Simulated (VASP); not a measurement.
# Hf (P6_3/mmc) in VASP: relaxation of cell and atoms with PBEsol

Aim: the relaxation of cell and atoms of Hf with PBEsol.

All numbers are computed with VASP 6.6.1; they aren't measurements. Logs are shortened: lines on timing, memory, paths and dates and some standing lists are left out, and cuts for length are marked.

## (1) The cell of the first run

It takes space group P6_3/mmc (No. 194, hexagonal). The conventional cell has a = 3.197 Å, b = 3.197 Å, c = 5.058 Å, α = 90.00°, β = 90.00°, γ = 120.00°. Hf (site symmetry -6m2) has 12 Hf at 3.13 to 3.20 Å within 4.1 Å.

## (2) Relaxation of cell and atoms, PBEsol

Contents of INCAR:

```
ALGO = Normal
EDIFF = 1E-7
EDIFFG = -0.03
ENCUT = 500
GGA = PS
GGA_COMPAT = F
IBRION = 2
ISIF = 3
ISMEAR = 1
LASPH = T
LCHARG = F
LREAL = F
LWAVE = F
NELM = 120
NELMIN = 4
NSW = 80
PREC = Accurate
SIGMA = 0.1
```

Contents of KPOINTS:

```
k-points
0
Gamma
  8 8 5
```

Contents of POSCAR:

```
Hf
1.0
    3.1967000000      0.0000000000      0.0000000000
   -1.5983500000      2.7684234083      0.0000000000
    0.0000000000      0.0000000000      5.0578000000
Hf
2
Direct
    0.3333330000      0.6666670000      0.2500000000
    0.6666670000      0.3333330000      0.7500000000
```

Potentials or basis: VASP PAW PBE potentials, release 64 (Hf_pv).

On the command line:

```
$ cat potpaw_PBE.64/Hf_pv/POTCAR > POTCAR
$ mpirun -np 1 vasp_std > vasp.out
```

OUTCAR:

```text
EDIFF = 1E-7
   EDIFFG = -0.03
   ENCUT = 500
   GGA = PS
   IBRION = 2
   ISIF = 3
   ISMEAR = 1
   LASPH = T
   LREAL = F
   NELM = 120
   NELMIN = 4
   NSW = 80
   PREC = Accurate

 ion  position               nearest neighbor table
   1  0.333  0.667  0.250-   2 3.13   2 3.13   2 3.13   2 3.13   2 3.13   2 3.13
   2  0.667  0.333  0.750-   1 3.13   1 3.13   1 3.13   1 3.13   1 3.13   1 3.13

  LATTYP: Found a hexagonal cell.
 ALAT       =     3.1967000000
 C/A-ratio  =     1.5821941377

  Lattice vectors:

 A1 = (   3.1967000000,   0.0000000000,   0.0000000000)
 A2 = (  -1.5983500000,   2.7684234083,   0.0000000000)
 A3 = (   0.0000000000,   0.0000000000,   5.0578000000)

Analysis of symmetry for initial positions (statically):
=====================================================================
 Subroutine PRICEL returns:
 Original cell was already a primitive cell.

 Routine SETGRP: Setting up the symmetry group for a
 hexagonal supercell.

 Subroutine GETGRP returns: Found 24 space group operations
 (whereof 12 operations were pure point group operations)
 out of a pool of 24 trial point group operations.

The static configuration has the point symmetry D_3d.
 The point group associated with its full space group is D_6h.

Analysis of symmetry for dynamics (positions and initial velocities):
=====================================================================
 Subroutine PRICEL returns:
 Original cell was already a primitive cell.

 Routine SETGRP: Setting up the symmetry group for a
 hexagonal supercell.

 Subroutine GETGRP returns: Found 24 space group operations
 (whereof 12 operations were pure point group operations)
 out of a pool of 24 trial point group operations.

The dynamic configuration has the point symmetry D_3d.
 The point group associated with its full space group is D_6h.

 Subroutine INISYM returns: Found 24 space group operations
 (whereof 12 operations are pure point group operations),
 and found     1 'primitive' translations

----------------------------------------------------------------------------------------

                                     Primitive cell

  volume of cell :      44.7606

  direct lattice vectors                    reciprocal lattice vectors
     3.196700000  0.000000000  0.000000000     0.312822598  0.180608211  0.000000000
    -1.598350000  2.768423408  0.000000000     0.000000000  0.361216423  0.000000000
     0.000000000  0.000000000  5.057800000     0.000000000  0.000000000  0.197714421

  length of vectors
     3.196700000  3.196700000  5.057800000     0.361216423  0.361216423  0.197714421

  position of ions in fractional coordinates (direct lattice)
     0.333333000  0.666667000  0.250000000
     0.666667000  0.333333000  0.750000000

  ion indices of the primitive-cell ions
   primitive index   ion index
                 1           1
                 2           2

----------------------------------------------------------------------------------------

 KPOINTS: k-points

Automatic generation of k-mesh.
 Grid dimensions read from file:
 generate k-points for:    8    8    5

 Generating k-lattice:

  Cartesian coordinates                     Fractional coordinates (reciprocal lattice)
     0.039102825  0.022576026  0.000000000     0.125000000 -0.000000000  0.000000000
     0.000000000  0.045152053  0.000000000     0.000000000  0.125000000  0.000000000
     0.000000000  0.000000000  0.039542884     0.000000000  0.000000000  0.200000000

  Length of vectors
     0.045152053  0.045152053  0.039542884

  Shift w.r.t. Gamma in fractional coordinates (k-lattice)
     0.000000000  0.000000000  0.000000000

 Subroutine IBZKPT returns following result:
 ===========================================

 Found     30 irreducible k-points:

 Following reciprocal coordinates:
            Coordinates               Weight
  0.000000  0.000000  0.000000      1.000000
  0.125000  0.000000  0.000000      6.000000
  0.250000  0.000000  0.000000      6.000000
  0.375000  0.000000  0.000000      6.000000
  0.500000  0.000000  0.000000      3.000000
  0.125000  0.125000  0.000000      6.000000
[... 16 lines left out ...]
  0.250000  0.000000  0.400000     12.000000
  0.375000  0.000000  0.400000     12.000000
 [... further k-points ...]
   k-points           NKPTS =     30   k-points in BZ     NKDIM =     30   number of bands    NBANDS=     14
   number of dos      NEDOS =    301   number of ions     NIONS =      2
   total plane-waves  NPLWV =  23040
   dimension x,y,z NGX =    24 NGY =   24 NGZ =   40
   dimension x,y,z NGXF=    48 NGYF=   48 NGZF=   80
   ions per type =               2
   NGX,Y,Z   is equivalent  to a cutoff of  12.48, 12.48, 13.15 a.u.
   NGXF,Y,Z  is equivalent  to a cutoff of  24.96, 24.96, 26.30 a.u.
 SYSTEM =  unknown system
   PREC   = accura    normal or accurate (medium, high low for compatibility)
   ISTART =      0    job   : 0-new  1-cont  2-samecut
   ICHARG =      2    charge: 1-file 2-atom 10-const
   ISPIN  =      1    spin polarized calculation?
   LNONCOLLINEAR =      F non collinear calculations
   LSORBIT =      F    spin-orbit coupling
   LASPH  =      T    aspherical Exc in radial PAW
   ENCUT  =  500.0 eV  36.75 Ry    6.06 a.u.   5.83  5.83  9.22*2*pi/ulx,y,z
   NELM   =    120;   NELMIN=  4; NELMDL= -5     # of ELM steps
   EDIFF  = 0.1E-06   stopping-criterion for ELM
   LREAL  =      F    real-space projection
   EDIFFG = -.3E-01   stopping-criterion for IOM
   NSW    =     80    number of steps for IOM
   IBRION =      2    ionic relax: 0-MD 1-quasi-New 2-CG
   NFREE  =      1    steps in history (QN), initial steepest desc. (CG)
   ISIF   =      3    stress and relaxation
   ISYM   =      2    0-nonsym 1-usesym 2-fastsym
   POTIM  = 0.5000    time-step for ionic-motion
   TEBEG  =    0.0;   TEEND  =   0.0 temperature during run
   PSTRESS=    0.0 pullay stress
   NELECT =      20.0000    total number of electrons
   NUPDOWN=      -1.0000    fix difference up-down
   EMIN   =  10.00;   EMAX   =-10.00  energy-range for DOS
   EFERMI =   0.00;   METHOD = LEGACY
   ISMEAR =     1;   SIGMA  =   0.10  broadening in eV -4-tet -1-fermi 0-gaus
   EFERMI_NEDOS =   21; number of points for ismear=-14 and -15
   IALGO  =     38    algorithm
   IMIX   =      4    mixing-type and parameters
     AMIX     =   0.40;   BMIX     =  1.00
     AMIX_MAG =   1.60;   BMIX_MAG =  1.00
  volume/ion in A,a.u.               =      22.38       151.03
  Fermi-wavevector in a.u.,A,eV,Ry     =   1.251563  2.365112 21.312311  1.566411
  Thomas-Fermi vector in A             =   2.385505
   LORBIT       =      0    0 simple, 1 ext, 2 COOP (PROOUT), +10 PAW based schemes
   GGA     = PS    functional components
   LHFCALC =     F    Hartree Fock is set to
   AEXX    =    0.0000 exact exchange contribution
   IVDW    =     0    specifies the selected vdW correction
   LEPSILON=     F    determine dielectric tensor
   LRPA    =     F    only Hartree local field effects (RPA)
 conjugate gradient relaxation of ions
 non-spin polarized calculation
 Methfessel and Paxton  Order N= 1 SIGMA  =   0.10
  energy-cutoff  :      500.00
  volume of cell :       44.76
 maximum number of plane-waves:      1158
 NGX is ok and might be reduce to    24

--------------------------------------- Ionic step        1  -------------------------------------------

 number of electron      20.0000004 magnetization

 Free energy of the ion-electron system (eV)
  ---------------------------------------------------
  ext. energy  EPLUGINS =         0.00000000
  ---------------------------------------------------
  free energy    TOTEN  =       -20.98914833 eV

  energy without entropy =      -20.99016128  energy(sigma->0) =      -20.98948598

------------------------ aborting loop because EDIFF is reached ----------------------------------------

  FORCE on cell =-STRESS in cart. coord.  units (eV):
  Direction    XX          YY          ZZ          XY          YZ          ZX
  --------------------------------------------------------------------------------------
  -------------------------------------------------------------------------------------
  Total       -1.0937919     -1.0937919     -1.0966143      0.0000000      0.0000000      0.0000000
  in kB      -39.1515759    -39.1515759    -39.2526019      0.0000000      0.0000000      0.0000000
  external PRESSURE =     -39.1852512 kB  Pullay stress =       0.0000000 kB
[... 57 lines left out ...]
  energy  without entropy=      -20.9781419405  energy(sigma->0) =      -20.97830525

--------------------------------------- Ionic step        3  -------------------------------------------

 number of electron      19.9999996 magnetization

 Free energy of the ion-electron system (eV)
  ---------------------------------------------------
  ext. energy  EPLUGINS =         0.00000000
  ---------------------------------------------------
  free energy    TOTEN  =       -21.00917722 eV

  energy without entropy =      -21.00938573  energy(sigma->0) =      -21.00924672

 E-fermi :   5.1057     XC(G=0): -11.5552

 val. band max:        4.9808630691   @ k =   0.0000   0.0000   0.4000
 cond. band min:       5.1198708994   @ k =   0.2500   0.2500   0.4000
 fundamental gap:      0.1390078303
 Fermi energy:         5.1057074096

 k-point     1 :       0.0000    0.0000    0.0000
  band No.  band energies     occupation
      1     -26.0095      2.00000
      2     -25.1614      2.00000
      3     -25.1614      2.00000
      4     -25.0265      2.00000
      5     -25.0174      2.00000
      6     -25.0174      2.00000
      7      -2.5018      2.00000
      8       1.1821      2.00000
      9       5.8033     -0.00000
     10       6.1830     -0.00000
     11       6.1830     -0.00000
     12       6.4696     -0.00000
     13       7.0439     -0.00000
     14       7.0439     -0.00000
[... 375 lines left out ...]
 k-point    24 :       0.3750    0.0000    0.4000
  band No.  band energies     occupation
      1     -25.8423      2.00000
      2     -25.7691      2.00000
      3     -25.3323      2.00000
      4     -25.2544      2.00000
      5     -25.2162      2.00000
      6     -25.1831      2.00000
      7       1.1360      2.00000
      8       1.7708      2.00000
      9       3.7268      2.00000
     10       4.2544      2.00000
     11       5.7259     -0.00000
     12       6.0456     -0.00000
     13       7.0790     -0.00000
     14       8.3180      0.00000

 [... further k-points ...]
[... 5 lines left out ...]
  --------------------------------------------------------------------------------------
  -------------------------------------------------------------------------------------
  Total       -0.0106226     -0.0106226     -0.0137496      0.0000000     -0.0000000      0.0000000
  in kB       -0.3941461     -0.3941461     -0.5101749      0.0000000     -0.0000000      0.0000000
  external PRESSURE =      -0.4328223 kB  Pullay stress =       0.0000000 kB
[... 17 lines left out ...]
  FREE ENERGIE OF THE ION-ELECTRON SYSTEM (eV)
  ---------------------------------------------------
  free  energy   TOTEN  =       -21.0091772205 eV

  energy  without entropy=      -21.0093857284  energy(sigma->0) =      -21.00924672

 reached required accuracy - stopping structural energy minimisation
```

Run time: 34 s. Hardware: 1 thread of AMD EPYC 7R43 (Zen 3), shared host; peak memory 0.14 GiB.

What came out:

```yaml
Free_energy: -21.0092 eV
Relaxed_volume: 21.59 Å³/atom
Relaxed_cell: a = 3.159 Å, b = 3.159 Å, c = 4.997 Å, α = 90.00°, β = 90.00°, γ = 120.00°
Space_group_after_relaxing_to_0.1_Å: P6_3/mmc (No. 194)
Energy_gained_by_relaxing: 10.0 meV/atom
Ionic_steps: 3
Pressure_after_relaxing: 0.0 GPa
Band_gap_on_the_k_mesh: zero (bands 10 and 11 overlap by 1.46 eV)
```

Step by step:
| step | energy change (eV) | largest force (eV/Å) | pressure (GPa) | volume (Å³) |
| --- | --- | --- | --- | --- |
| 1 | 0.0000 | 0.0000 | -3.92 | 44.76 |
| 2 | 0.0108 | 0.0000 | 5.51 | 41.31 |
| 3 | -0.0200 | 0.0000 | -0.04 | 43.18 |

Final structure:
```
Hf
1.0
     3.15865    0.00000    0.00000
    -1.57933    2.73547    0.00000
     0.00000    0.00000    4.99745
Hf
2
Direct
  0.33333 0.66667 0.25000
  0.66667 0.33333 0.75000
```

Levels at points of the mesh, in eV from the Fermi level:
```csv
k point,band 7,band 8,band 9,band 10,band 11,band 12,band 13,band 14
"(0.00, 0.00, 0.00)",-7.61,-3.92,0.70,1.08,1.08,1.36,1.94,1.94
"(0.50, 0.00, 0.00)",-3.52,-2.98,-2.45,-0.82,0.66,0.81,1.64,6.03
```

Caveat: the PAW data sets were made with another functional, which shifts forces and pressure a little; spin-orbit coupling is left out, which moves the levels of the heavy elements.

The gap in the log of VASP goes by the Fermi energy; the results here count the filled bands.